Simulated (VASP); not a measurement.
# BeC2 (I4/mmm) in VASP: notebook, part 2 of 2

VASP 6.6.1. Earlier steps stand in the parts before.

### 3 Vibrations by perturbation theory, LDA

This run uses another cell than the first one, of 9.01 Å³/atom.

Contents of INCAR:

```
ALGO = Normal ; EDIFF = 1E-8
ENCUT = 520 ; IBRION = 8
ISIF = 2 ; ISMEAR = 0
LASPH = True ; LCHARG = True
LEPSILON = True ; LREAL = False
LWAVE = False ; NBANDS = 12
NELM = 80 ; NSW = 1
PREC = Accurate ; SIGMA = 0.01
```

Contents of KPOINTS:

```
k-points
0
Gamma
  12 12 12
```

Contents of POSCAR:

```
BeC2
1.0
   -1.7058970675      1.7058970675      2.3227912192
    1.7058970675     -1.7058970675      2.3227912192
    1.7058970675      1.7058970675     -2.3227912192
Be C
1 2
Direct
    0.0000000000      0.0000000000      0.0000000000
    0.6340126200      0.6340126200      0.0000000000
    0.3659873800      0.3659873800      0.0000000000
```

Potentials or basis: VASP PAW LDA potentials, release 64 (Be, C).

Started as:

```
$ cat potpaw_LDA.64/Be/POTCAR potpaw_LDA.64/C/POTCAR > POTCAR
$ mpirun -np 1 vasp_std > vasp.out
```

OUTCAR:

```text
EDIFF = 1E-8
   ENCUT = 520
   IBRION = 8
   ISIF = 2
   ISMEAR = 0
   LASPH = True
   LEPSILON = True
   LREAL = False
   NELM = 80
   NSW = 1
   PREC = Accurate

 ion  position               nearest neighbor table
   1  0.000  0.000  0.000-   2 1.70   3 1.70
   2  0.634  0.634  0.000-   3 1.25   1 1.70
   3  0.366  0.366  0.000-   2 1.25   1 1.70

  LATTYP: Found a body centered tetragonal cell.
 ALAT       =     3.4117941350
 C/A-ratio  =     1.3616244869

  Lattice vectors:

 A1 = (  -1.7058970675,   1.7058970675,   2.3227912192)
 A2 = (   1.7058970675,  -1.7058970675,   2.3227912192)
 A3 = (   1.7058970675,   1.7058970675,  -2.3227912192)

Analysis of symmetry for initial positions (statically):
=====================================================================
 Subroutine PRICEL returns:
 Original cell was already a primitive cell.

 Routine SETGRP: Setting up the symmetry group for a
 body centered tetragonal supercell.

 Subroutine GETGRP returns: Found 16 space group operations
 (whereof 16 operations were pure point group operations)
 out of a pool of 16 trial point group operations.

The static configuration has the point symmetry D_4h.

Analysis of symmetry for dynamics (positions and initial velocities):
=====================================================================
 Subroutine PRICEL returns:
 Original cell was already a primitive cell.

 Routine SETGRP: Setting up the symmetry group for a
 body centered tetragonal supercell.

[... 644 lines left out ...]
    1     2.87302    -0.00000     0.00000
    2     0.00000     2.87302     0.00000
    3     0.00000     0.00000     1.39524
 ion    2
    1    -1.43651    -0.00000     0.00000
    2    -0.00000    -1.43651     0.00000
    3     0.00000    -0.00000    -0.69762
 ion    3
    1    -1.43651    -0.00000     0.00000
    2    -0.00000    -1.43651     0.00000
    3     0.00000    -0.00000    -0.69762

 INTERNAL STRAIN TENSOR FOR ION    3 for displacements in x,y,z  (eV/Angst):
          X           Y           Z          XY          YZ          ZX
  --------------------------------------------------------------------------------
  x     0.00000     0.00000     0.00000     0.00000     0.00000    -1.71756
  y     0.00000     0.00000     0.00000     0.00000    -2.33004     0.00000
  z     0.15662     0.15662    75.38257     0.00000     0.00000     0.00000

 SECOND DERIVATIVES (NOT SYMMETRIZED)
 ------------------------------------
               1X          1Y          1Z          2X          2Y          2Z          3X          3Y          3Z
  1X     4.836365    0.000000    0.000000   -2.418182   -0.000000    0.000000   -2.418182   -0.000000    0.000000
  1Y    -0.000000    4.836365    0.000000    0.000000   -2.418182    0.000000    0.000000   -2.418182    0.000000
  1Z     0.000000    0.000000  -27.718684    0.000000    0.000000   13.859342    0.000000    0.000000   13.859342
  2X    -2.419067    0.000000    0.000000   -3.031943    0.000000    0.000000    5.451010   -0.000000    0.000000
  2Y     0.000000   -2.419067    0.000000   -0.000000   -3.031943    0.000000    0.000000    5.451010    0.000000
  2Z     0.000000    0.000000   13.859364    0.000000   -0.000000  -92.466462    0.000000    0.000000   78.607098
  3X    -2.419067    0.000000    0.000000    5.451010   -0.000000    0.000000   -3.031943    0.000000    0.000000
  3Y     0.000000   -2.419067    0.000000    0.000000    5.451010    0.000000   -0.000000   -3.031943    0.000000
  3Z     0.000000    0.000000   13.859364    0.000000    0.000000   78.607098    0.000000   -0.000000  -92.466462

 Eigenvectors and eigenvalues of the dynamical matrix
 ----------------------------------------------------

   1 f  =   59.000078 THz   370.708426 2PiTHz 1968.030776 cm-1   244.004608 meV
             X         Y         Z           dx          dy          dz
      0.000000  0.000000  0.000000     0.000000   -0.000000    0.000000
      0.000000  0.000000  2.945358    -0.000000    0.000000   -0.707107
      0.000000  0.000000  1.700225     0.000000   -0.000000    0.707107
[... 43 lines left out ...]
   9 f/i=   13.430117 THz    84.383916 2PiTHz  447.980492 cm-1    55.542477 meV
             X         Y         Z           dx          dy          dz
      0.000000  0.000000  0.000000    -0.010327   -0.852636   -0.000000
      0.000000  0.000000  2.945358     0.004474    0.369367   -0.000000
      0.000000  0.000000  1.700225     0.004474    0.369367   -0.000000

--------------------------------------------------------------------------------------------------------

 MACROSCOPIC STATIC DIELECTRIC TENSOR IONIC CONTRIBUTION
 ------------------------------------------------------
           0.000000     0.000000    -0.000000
          -0.000000     0.000000    -0.000000
          -0.000000    -0.000000     0.470016
 ------------------------------------------------------

 ELASTIC MODULI CONTR FROM IONIC RELAXATION (kBar)
 Direction    XX          YY          ZZ          XY          YZ          ZX
 --------------------------------------------------------------------------------
 XX          -0.0170     -0.0170     -8.1788      0.0000     -0.0000     -0.0000
 YY          -0.0170     -0.0170     -8.1788      0.0000     -0.0000     -0.0000
 ZZ          -8.1788     -8.1788  -3936.6222      0.0000     -0.0000     -0.0000
 XY           0.0000      0.0000      0.0000      0.0000      0.0000      0.0000
 YZ          -0.0000     -0.0000     -0.0000      0.0000    -75.8478      0.0000
 ZX          -0.0000     -0.0000     -0.0000      0.0000      0.0000    -41.2136
 --------------------------------------------------------------------------------

 PIEZOELECTRIC TENSOR IONIC CONTR  for field in x, y, z        (C/m^2)
          XX          YY          ZZ          XY          YZ          ZX
  --------------------------------------------------------------------------------
  x    -0.00000    -0.00000    -0.00000     0.00000    -0.00000    -0.00000
  y    -0.00000    -0.00000    -0.00000     0.00000     0.00000    -0.00000
  z    -0.00000    -0.00000    -0.00000     0.00000     0.00000     0.00000
```

stdout:

```text
POSCAR found type information on POSCAR BeC
 POSCAR found :  2 types and       3 ions
 scaLAPACK will be used
 LDA part: xc-table for (Slater(with rela. corr.)+CA(PZ))
 , standard interpolation
 POSCAR, INCAR and KPOINTS ok, starting setup
 FFT: planning ... GRIDC
 FFT: planning ... GRID_SOFT
 FFT: planning ... GRID
[... 33 lines left out ...]
 first order change of Fermi-energy  -0.55487E-04
 force on displaced ion       1 direction 3 :   0.000   0.000 -27.719
 Born effective charge ion    1 direction 3 :   0.000   0.000   1.395
 Linear response progress:
 first order change of Fermi-energy   0.54495E-04
 force on displaced ion       2 direction 1 :  -3.032  -0.000  -0.001
 Born effective charge ion    2 direction 1 :  -1.437   0.000   0.000
 Linear response progress:
 first order change of Fermi-energy   0.12887E+02
 force on displaced ion       2 direction 3 :  -0.000  -0.000 -92.466
 Born effective charge ion    2 direction 3 :   0.000   0.000  -0.695
 Born effective charges drift removed
 Linear response finished
```

Wall time 14 min (1 thread of Intel Xeon Platinum 8259CL at 2.50GHz (Skylake/Cascade Lake), shared host); peak memory 0.45 GiB.

What came out:

```yaml
Electronic_dielectric_tensor_diagonal: 6.84, 6.84, 8.99
Born_charges_mean_of_the_diagonal: Be +2.38; C -1.19 e
Highest_phonon_frequency_at_Γ: 1968 cm⁻¹
Most_unstable_mode: 448i cm⁻¹
```

Phonon frequencies in cm⁻¹ (negative: imaginary):
```tsv
q point	frequencies
(0.000, 0.000, 0.000)	-448 -448 0 0 0 438 438 1072 1968
```

Electronic dielectric tensor:
```
6.84 0.00 0.00
0.00 6.84 0.00
0.00 0.00 8.99
```

Born effective charge tensors (e):
atom 1, Be
```
2.87 0.00 0.00
0.00 2.87 0.00
0.00 0.00 1.40
```
atom 2, C
```
-1.44  0.00  0.00
 0.00 -1.44  0.00
 0.00  0.00 -0.70
```
atom 3, C
```
-1.44  0.00  0.00
 0.00 -1.44  0.00
 0.00  0.00 -0.70
```

Caveat: the cell stands under pressure or tension, which shifts response properties; some modes are imaginary.

### 4 Vibrations by perturbation theory, LDA

This run uses another cell than the first one, of 9.53 Å³/atom.

Contents of INCAR:

```
SYSTEM = BeC2
PREC = Accurate
ENCUT = 520
EDIFF = 1E-8
ISMEAR = 0
SIGMA = 0.01
LREAL = .False.
LASPH = .True.
NELM = 100
ALGO = Normal
ISIF = 2
LWAVE = .False.
LCHARG = .False.
NBANDS = 12
IBRION = 8
NSW = 1
LEPSILON = .True.
```

Contents of KPOINTS:

```
Automatic mesh
0
Gamma
  12 12 12
  0 0 0
```

Contents of POSCAR:

```
BeC2
1.0
   -1.7547912106      1.7547912106      2.3216744874
    1.7547912106     -1.7547912106      2.3216744874
    1.7547912106      1.7547912106     -2.3216744874
Be C
1 2
Direct
    0.0000000000      0.0000000000      0.0000000000
    0.6340402598      0.6340402598      0.0000000000
    0.3659597402      0.3659597402      0.0000000000
```

Potentials or basis: VASP PAW LDA potentials, release 64 (Be, C).

Started as:

```
$ cat potpaw_LDA.64/Be/POTCAR potpaw_LDA.64/C/POTCAR > POTCAR
$ mpirun -np 1 vasp_std > vasp.out
```

OUTCAR:

```text
SYSTEM = BeC2
   PREC = Accurate
   ENCUT = 520
   EDIFF = 1E-8
   ISMEAR = 0
   LREAL = .False.
   LASPH = .True.
   NELM = 100
   ISIF = 2
   IBRION = 8
   NSW = 1
   LEPSILON = .True.

 ion  position               nearest neighbor table
   1  0.000  0.000  0.000-   2 1.70   3 1.70
   2  0.634  0.634  0.000-   3 1.24   1 1.70
   3  0.366  0.366  0.000-   2 1.24   1 1.70

  LATTYP: Found a body centered tetragonal cell.
 ALAT       =     3.5095824212
 C/A-ratio  =     1.3230488467
[... 754 lines left out ...]
   9 f/i=   12.841807 THz    80.687455 2PiTHz  428.356581 cm-1    53.109423 meV
             X         Y         Z           dx          dy          dz
      0.000000  0.000000  0.000000    -0.809717    0.267457   -0.000000
      0.000000  0.000000  2.944070     0.350704   -0.115841   -0.000000
      0.000000  0.000000  1.699279     0.350704   -0.115841   -0.000000

--------------------------------------------------------------------------------------------------------

 MACROSCOPIC STATIC DIELECTRIC TENSOR IONIC CONTRIBUTION
 ------------------------------------------------------
           0.000000    -0.000000    -0.000000
          -0.000000    -0.000000    -0.000000
          -0.000000    -0.000000     0.573380
 ------------------------------------------------------

 ELASTIC MODULI CONTR FROM IONIC RELAXATION (kBar)
 Direction    XX          YY          ZZ          XY          YZ          ZX
 --------------------------------------------------------------------------------
 XX          -0.1138     -0.1138    -20.4695      0.0000      0.0000      0.0000
 YY          -0.1138     -0.1138    -20.4695      0.0000      0.0000      0.0000
 ZZ         -20.4695    -20.4695  -3681.1813      0.0000      0.0000      0.0000
 XY           0.0000      0.0000      0.0000      0.0000      0.0000      0.0000
 YZ           0.0000      0.0000      0.0000      0.0000    -65.2989      0.0000
 ZX           0.0000      0.0000      0.0000      0.0000      0.0000    -36.2900
 --------------------------------------------------------------------------------

 PIEZOELECTRIC TENSOR IONIC CONTR  for field in x, y, z        (C/m^2)
          XX          YY          ZZ          XY          YZ          ZX
  --------------------------------------------------------------------------------
  x    -0.00000    -0.00000    -0.00000     0.00000    -0.00000     0.00000
  y     0.00000     0.00000     0.00000     0.00000    -0.00000    -0.00000
  z     0.00000     0.00000     0.00000     0.00000    -0.00000    -0.00000
```

stdout:

```text
POSCAR found type information on POSCAR BeC
 POSCAR found :  2 types and       3 ions
 scaLAPACK will be used
 LDA part: xc-table for (Slater(with rela. corr.)+CA(PZ))
 , standard interpolation
 POSCAR, INCAR and KPOINTS ok, starting setup
 FFT: planning ... GRIDC
 FFT: planning ... GRID_SOFT
 FFT: planning ... GRID
[... 33 lines left out ...]
 first order change of Fermi-energy  -0.18073E-04
 force on displaced ion       1 direction 3 :  -0.000  -0.000 -28.047
 Born effective charge ion    1 direction 3 :   0.000   0.000   1.594
 Linear response progress:
 first order change of Fermi-energy   0.15958E-04
 force on displaced ion       2 direction 1 :  -3.034   0.000  -0.001
 Born effective charge ion    2 direction 1 :  -1.405   0.000   0.000
 Linear response progress:
 first order change of Fermi-energy   0.22951E+01
 force on displaced ion       2 direction 3 :  -0.000  -0.000 -93.328
 Born effective charge ion    2 direction 3 :   0.000   0.000  -0.795
 Born effective charges drift removed
 Linear response finished
```

Run time: 13 min. Hardware: 1 thread of Intel Xeon Platinum 8259CL at 2.50GHz (Skylake/Cascade Lake), shared host; peak memory 0.46 GiB.

Results:

```
Electronic dielectric tensor (diagonal) : 6.50, 6.50, 8.22
Born charges (mean of the diagonal)     : Be +2.40; C -1.20 e
Highest phonon frequency at Γ           : 1977 cm⁻¹
Most unstable mode                      : 428i cm⁻¹
```

Phonon frequencies in cm⁻¹ (negative: imaginary):
```
              q point                        frequencies
(0.000, 0.000, 0.000)  -428 -428 0 0 0 433 433 1079 1977
```

Electronic dielectric tensor:
```
6.50 0.00 0.00
0.00 6.50 0.00
0.00 0.00 8.22
```

Born effective charge tensors (e):
atom 1, Be
```
2.81 0.00 0.00
0.00 2.81 0.00
0.00 0.00 1.59
```
atom 2, C
```
-1.40  0.00  0.00
 0.00 -1.40  0.00
 0.00  0.00 -0.80
```
atom 3, C
```
-1.40  0.00  0.00
 0.00 -1.40  0.00
 0.00  0.00 -0.80
```

Caveat: the cell stands under pressure or tension, which shifts response properties; some modes are imaginary.
